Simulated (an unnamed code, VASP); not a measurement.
YN: VASP beside the unnamed code

The input INCAR:

```
  PREC = Accurate
  ENCUT = 600
  EDIFF = 1E-6
  ISMEAR = 0
  SIGMA = 0.01
  LREAL = F
  LASPH = T
  NELM = 120
  ALGO = Normal
  ISIF = 2
  LWAVE = F
  LCHARG = F
  NBANDS = 15
  GGA_COMPAT = F
```

The input KPOINTS:

```
Automatic mesh
0
Gamma
  8 8 8
```

Contents of POSCAR:

```
YN
1.0
    0.0000000000      2.6479930000      2.6479930000
    2.6479930000      0.0000000000      2.6479930000
    2.6479930000      2.6479930000      0.0000000000
Y N
1 1
Direct
    0.0000000000      0.0000000000      0.0000000000
    0.2500000000      0.2500000000      0.2500000000
```

File input.yaml:

```yaml
crystal:
  lattice:
    - [0.0, 2.647993, 2.647993]
    - [2.647993, 0.0, 2.647993]
    - [2.647993, 2.647993, 0.0]
  atoms:
    - { symbol: "Y", position: [0.0, 0.0, 0.0] }
    - { symbol: "N", position: [0.25, 0.25, 0.25] }
kpoints:
  mp_grid: { grid: [8, 8, 8] }
  band_path:
    path:
      - [0.0, 0.0, 0.0]
      - [-0.5, -0.5, 0.0]
      - [-0.375, -0.375, 0.25]
      - [-0.375, 0.0, 0.375]
      - [0.0, 0.0, 0.5]
      - [-0.5, -0.25, 0.25]
      - [0.25, -0.5, -0.25]
    npoints: 1
hamiltonian:
  xc: lda
scf:
  occupations: { method: fixed }
  n_extra_bands: 4
output:
  forces: true
  stress: true
  eigenvalues: true
```

Alike in both runs: functional LDA; k mesh 8 × 8 × 8; no spin polarisation.

|  | VASP | unnamed code |
| --- | --- | --- |
| version | VASP 6.6.1 | unnamed code |
| potentials or method | VASP PAW LDA potentials, release 64 (Y_sv, N) | unnamed-code PAW |
| plane-wave cutoff (eV) | 600 | 420 |
| occupations | gaussian, width 0.01 eV | fixed |
| valence electrons in the cell | 16 | 16 |
| task | single point | band structure |

The unnamed code gave:

| Item | Value |
| --- | --- |
| gap on the k mesh at the Fermi level (eV) | 1.95 |
| least direct gap on the mesh (eV) | 2.10 |
| pressure (GPa) | -7.1 |

Question: Which values does VASP return?

Answer: gap on the k mesh at the Fermi level (eV): 1.94; least direct gap on the mesh (eV): 2.09; pressure (GPa): -7.0.

LDA's correlation is that of Perdew and Zunger in VASP and of Perdew and Wang (1992) in the unnamed code.

Cost of the runs:

- unnamed code: 0.79 s of wall time on 2 threads of an AMD EPYC 7R13 (Zen 3), started by `dft run input.yaml --threads 2 --pin off --max-ram 29491MiB --backend cpu --events-out ev --progress --plain --runs-dir out`.

Each time is that of a single run on a shared host, so it is rough. A time includes anything else that the run computed. The unnamed code was a development build. These times show the scale of the cost.
